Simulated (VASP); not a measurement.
Input of a VASP 6.6.1 run:

The input INCAR:

```
PREC = Accurate
ENCUT = 400
EDIFF = 1E-6
ISMEAR = -1
SIGMA = 0.01
LREAL = False
LASPH = True
NELM = 200
ALGO = Normal
ISIF = 2
LWAVE = False
LCHARG = False
MAGMOM = 0 0 0 0 0 0
LORBIT = 11
LSORBIT = True
GGA_COMPAT = False
LORBMOM = True
GGA = RP
NBANDS = 26
NELMDL = -8
```

KPOINTS

```
regular mesh
0
Gamma
  1 1 1
```

POSCAR

```
Cl
1.0
   12.0000000000      0.0000000000      0.0000000000
    0.0000000000     12.3000000000      0.0000000000
    0.0000000000      0.0000000000     12.6000000000
Cl
2
Direct
    0.5000000000      0.5000000000      0.4201050620
    0.5000000000      0.5000000000      0.5798949380
```

Potentials or basis: VASP PAW PBE potentials, release 64 (Cl).

The run is started by

```console
$ cat potpaw_PBE.64/Cl/POTCAR > POTCAR
$ mpirun -np 1 vasp_ncl > vasp.out
```

Q: Predict the net moment.

A: 0.00 μB per cell.

Q: What does it give for the largest force?

A: 0.204 eV/Å.

Moments on the atoms (μB; x, y, z):
```
Cl  0.00 0.00 0.00
Cl  0.00 0.00 0.00
```

Caveat: the PAW data sets were made with another functional, which shifts forces and pressure a little.

The RPBE single point with spin-orbit coupling behind this (2 atoms in its input) took 18 min on one MPI rank of Intel Xeon 8481C. The host was shared with other jobs.
